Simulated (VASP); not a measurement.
WC, 2 atoms in the cell. The typed cell holds 2 atoms: a = 3.101 Å, b = 3.101 Å, c = 3.101 Å, α = 60.00°, β = 60.00°, γ = 60.00°. 

* Program: VASP 6.6.1
* Task: single point
* Functional: LDA
* Potentials or basis: VASP PAW LDA potentials, release 64 (W_sv, C_h)
* Cutoff: 1300 eV
* k mesh: 8 × 8 × 8
* Occupations: fermi-dirac, width 0.15 eV
* Spin: no spin polarisation
* Dipole correction: no
* Further INCAR settings: ALGO = Normal; EDIFF = 1e-06; NBANDS = 16

Potentials or basis: VASP PAW LDA potentials, release 64 (W_sv, C_h).

Launch:

```sh
$ cat potpaw_LDA.64/W_sv/POTCAR potpaw_LDA.64/C_h/POTCAR > POTCAR
$ mpirun -np 1 vasp_std > vasp.out
```

Hardware: 1 thread of AMD EPYC 7R43 64-Core Processor (Zen 3) (shared host).

Question: Estimate the wall time of this run.

Answer: It took 9.9 min on 1 thread of AMD EPYC 7R43 64-Core Processor (Zen 3), with other jobs on the host, peak memory 0.42 GiB. Counts: scf iterations 12, k points 260.
